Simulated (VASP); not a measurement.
# As2PtSe2 (an interface model) in VASP: single point with PBE

Aim: the single point of As2PtSe2 (an interface model) with PBE.

Program: VASP 6.6.1. These are calculated values, not measurements. Logs are shortened: lines on timing, memory, paths and dates and some standing lists are left out, and cuts for length are marked.

### 1 The cell of the first run

The cell holds layers of an interface, 5 atoms: a = 3.622 Å, b = 3.622 Å, c = 22.220 Å, α = 90.00°, β = 90.00°, γ = 120.00°.

### 2 Single point, PBE

File INCAR:

```
PREC = Accurate ; ENCUT = 400
EDIFF = 1E-6 ; ISMEAR = 0
SIGMA = 0.04 ; LREAL = False
LASPH = True ; NELM = 120
ALGO = Normal ; ISIF = 2
LWAVE = False ; LCHARG = False
LDIPOL = True ; IDIPOL = 3
DIPOL = 0.5 0.5 0.490 ; GGA = PE
NBANDS = 24 ; GGA_COMPAT = False
NELMDL = -8
```

File KPOINTS:

```
Automatic mesh
0
Gamma
  12 12 1
```

File POSCAR:

```
As2PtSe2
1.0
    3.6216357247      0.0000000000      0.0000000000
   -1.8108178623      3.1364285408      0.0000000000
    0.0000000000      0.0000000000     22.2200000000
Se Pt As
2 1 2
Direct
    0.3333333333      0.6666666667      0.3346124267
    0.6666666667      0.3333333333      0.4570701292
    0.0000000000      0.0000000000      0.3959262434
    0.0000000000      0.0000000000      0.6013613977
    0.6666666667      0.3333333333      0.6624249426
```

Potentials or basis: VASP PAW PBE potentials, release 64 (Se, Pt, As).

Started as:

```
> cat potpaw_PBE.64/Se/POTCAR potpaw_PBE.64/Pt/POTCAR potpaw_PBE.64/As/POTCAR > POTCAR
> mpirun -np 1 vasp_std > vasp.out
```

OUTCAR:

```text
PREC = Accurate
   ENCUT = 400
   EDIFF = 1E-6
   ISMEAR = 0
   LREAL = False
   LASPH = True
   NELM = 120
   ISIF = 2
   GGA = PE
   NELMDL = -8

 ion  position               nearest neighbor table
   1  0.333  0.667  0.335-   3 2.50   3 2.50   3 2.50
   2  0.667  0.333  0.457-   3 2.49   3 2.49   3 2.49
   3  0.000  0.000  0.396-   2 2.49   2 2.49   2 2.49   1 2.50   1 2.50   1 2.50
   4  0.000  0.000  0.601-   5 2.49   5 2.49   5 2.49
   5  0.667  0.333  0.662-   4 2.49   4 2.49   4 2.49

  LATTYP: Found a hexagonal cell.
 ALAT       =     3.6216357247
 C/A-ratio  =     6.1353492425

  Lattice vectors:

 A1 = (   3.6216357247,   0.0000000000,   0.0000000000)
 A2 = (  -1.8108178623,   3.1364285408,   0.0000000000)
 A3 = (   0.0000000000,   0.0000000000,  22.2200000000)

Analysis of symmetry for initial positions (statically):
=====================================================================
 Subroutine PRICEL returns:
 Original cell was already a primitive cell.

 Routine SETGRP: Setting up the symmetry group for a
 hexagonal supercell.

 Subroutine GETGRP returns: Found  6 space group operations
 (whereof  6 operations were pure point group operations)
 out of a pool of 24 trial point group operations.

The static configuration has the point symmetry C_3v.

Analysis of symmetry for dynamics (positions and initial velocities):
=====================================================================
 Subroutine PRICEL returns:
 Original cell was already a primitive cell.

 Routine SETGRP: Setting up the symmetry group for a
 hexagonal supercell.

 Subroutine GETGRP returns: Found  6 space group operations
 (whereof  6 operations were pure point group operations)
 out of a pool of 24 trial point group operations.

The dynamic configuration has the point symmetry C_3v.

 Subroutine INISYM returns: Found  6 space group operations
 (whereof  6 operations are pure point group operations),
 and found     1 'primitive' translations

----------------------------------------------------------------------------------------

                                     Primitive cell

  volume of cell :     252.3970

  direct lattice vectors                    reciprocal lattice vectors
     3.621635725  0.000000000  0.000000000     0.276118328  0.159416991  0.000000000
    -1.810817862  3.136428541  0.000000000     0.000000000  0.318833982  0.000000000
     0.000000000  0.000000000 22.220000000     0.000000000  0.000000000  0.045004500

  length of vectors
     3.621635725  3.621635725 22.220000000     0.318833982  0.318833982  0.045004500

[... 91 lines left out ...]
   NELECT =      32.0000    total number of electrons
   NUPDOWN=      -1.0000    fix difference up-down
   EMIN   =  10.00;   EMAX   =-10.00  energy-range for DOS
   EFERMI =   0.00;   METHOD = LEGACY
   ISMEAR =     0;   SIGMA  =   0.04  broadening in eV -4-tet -1-fermi 0-gaus
   EFERMI_NEDOS =   21; number of points for ismear=-14 and -15
   IALGO  =     38    algorithm
   IMIX   =      4    mixing-type and parameters
     AMIX     =   0.40;   BMIX     =  1.00
     AMIX_MAG =   1.60;   BMIX_MAG =  1.00
  volume/ion in A,a.u.               =      50.48       340.65
  Fermi-wavevector in a.u.,A,eV,Ry     =   0.822426  1.554159  9.202767  0.676384
  Thomas-Fermi vector in A             =   1.933759
   LORBIT       =      0    0 simple, 1 ext, 2 COOP (PROOUT), +10 PAW based schemes
   GGA     = PE    functional components
   LHFCALC =     F    Hartree Fock is set to
   AEXX    =    0.0000 exact exchange contribution
   IVDW    =     0    specifies the selected vdW correction
   LEPSILON=     F    determine dielectric tensor
   LRPA    =     F    only Hartree local field effects (RPA)
 non-spin polarized calculation
 Gauss-broadening in eV      SIGMA  =   0.04
  energy-cutoff  :      400.00
  volume of cell :      252.40
 maximum number of plane-waves:      4626
 NGX is ok and might be reduce to    24
   NGX = 11   NGY = 11   NGZ = 73

 dipolmoment           0.000000      0.000000      0.000314 electrons x Angstroem

 number of electron      31.9999999 magnetization

 dipolmoment           0.000000      0.000000     -0.003937 electrons x Angstroem

 Free energy of the ion-electron system (eV)
  ---------------------------------------------------
  ext. energy  EPLUGINS =         0.00000000
  ---------------------------------------------------
  free energy    TOTEN  =       -23.51803226 eV

  energy without entropy =      -23.51803226  energy(sigma->0) =      -23.51803226

 E-fermi :  -0.5221     XC(G=0):  -4.9822

 val. band max:       -0.7443321184   @ k =   0.0833   0.0833   0.0000
 cond. band min:       0.1273707685   @ k =   0.2500   0.2500   0.0000
 fundamental gap:      0.8717028869
 Fermi energy:        -0.5220533164

 k-point     1 :       0.0000    0.0000    0.0000
  band No.  band energies     occupation
      1     -15.4764      2.00000
      2     -14.6553      2.00000
      3     -13.7280      2.00000
      4      -8.2300      2.00000
      5      -6.6562      2.00000
      6      -6.3788      2.00000
[... 502 lines left out ...]
     23       6.4467      0.00000
     24       6.8804      0.00000

------------------------ aborting loop because EDIFF is reached ----------------------------------------

 vacuum level on the upper side and lower side of the slab       (xc-potential included)        -0.191        -0.156

  FORCE on cell =-STRESS in cart. coord.  units (eV):
  Direction    XX          YY          ZZ          XY          YZ          ZX
  --------------------------------------------------------------------------------------
  -------------------------------------------------------------------------------------
  Total        3.2547721      3.2547721      1.6711314      0.0000000      0.0000000     -0.0000000
  in kB       20.6607912     20.6607912     10.6080842      0.0000000      0.0000000     -0.0000000
  external PRESSURE =      17.3098888 kB  Pullay stress =       0.0000000 kB

 VOLUME and BASIS-vectors are now :
 -----------------------------------------------------------------------------
  energy-cutoff  :      400.00
  volume of cell :      252.40
      direct lattice vectors                 reciprocal lattice vectors
     3.621635725  0.000000000  0.000000000     0.276118328  0.159416991  0.000000000
    -1.810817862  3.136428541  0.000000000     0.000000000  0.318833982  0.000000000
     0.000000000  0.000000000 22.220000000     0.000000000  0.000000000  0.045004500

 POSITION                                       TOTAL-FORCE (eV/Angst)
 -----------------------------------------------------------------------------------
     -0.00000      2.09095      7.43509        -0.000000      0.000000     -0.271857
      1.81082      1.04548     10.15610        -0.000000      0.000000      0.199888
      0.00000      0.00000      8.79748         0.000000     -0.000000     -0.016381
      0.00000      0.00000     13.36225         0.000000     -0.000000     -0.397056
      1.81082      1.04548     14.71908         0.000000     -0.000000      0.485406
 -----------------------------------------------------------------------------------
    total drift:                               -0.000000     -0.000000      0.000485

  FREE ENERGIE OF THE ION-ELECTRON SYSTEM (eV)
  ---------------------------------------------------
  free  energy   TOTEN  =       -23.5180322610 eV

  energy  without entropy=      -23.5180322610  energy(sigma->0) =      -23.51803226

 vacuum level on the upper side and lower side of the slab         4.226         4.256
```

OSZICAR:

```text
N       E                     dE             d eps       ncg     rms          rms(c)
DAV:   1     0.191012540280E+03    0.19101E+03   -0.10130E+04   912   0.846E+02
DAV:   2    -0.650757076248E+01   -0.19752E+03   -0.18435E+03  1296   0.177E+02
DAV:   3    -0.240307637295E+02   -0.17523E+02   -0.17162E+02  1184   0.585E+01
[... 17 lines left out ...]
DAV:  21    -0.235180127374E+02   -0.82062E-05   -0.43595E-07   872   0.252E-03    0.128E-03
DAV:  22    -0.235180228791E+02   -0.10142E-04   -0.24410E-07   808   0.271E-03    0.103E-03
DAV:  23    -0.235180285513E+02   -0.56722E-05   -0.12726E-07   832   0.111E-03    0.812E-04
DAV:  24    -0.235180313528E+02   -0.28015E-05   -0.53942E-08   776   0.836E-04    0.212E-04
DAV:  25    -0.235180322610E+02   -0.90824E-06   -0.23173E-08   792   0.512E-04
   1 F= -.23518032E+02 E0= -.23518032E+02  d E =-.365027E-16
```

Wall time 2.4 min (1 thread of Intel Xeon (Emerald Rapids), shared host); peak memory 0.33 GiB.

Results:

```yaml
Free_energy: -23.5180 eV
Largest_force: 0.485 eV/Å
Band_gap_on_the_k_mesh: 0.87 eV (least direct gap 1.30 eV)
```

Forces on the atoms (eV/Å):
```
Se   0.000  0.000 -0.272
Se   0.000  0.000  0.200
Pt   0.000  0.000 -0.016
As   0.000  0.000 -0.397
As   0.000  0.000  0.485
```

Levels at points of the mesh, in eV from the valence-band top:
| k point | band 13 | band 14 | band 15 | band 16 | band 17 | band 18 | band 19 | band 20 |
| --- | --- | --- | --- | --- | --- | --- | --- | --- |
| (0.00, 0.00, 0.00) | -0.56 | -0.35 | -0.35 | -0.21 | 1.54 | 2.59 | 2.59 | 3.05 |
| (0.50, 0.00, 0.00) | -2.41 | -2.26 | -2.16 | -1.76 | 1.43 | 2.00 | 2.25 | 3.08 |

Caveat: spin-orbit coupling is left out, which moves the levels of the heavy elements.
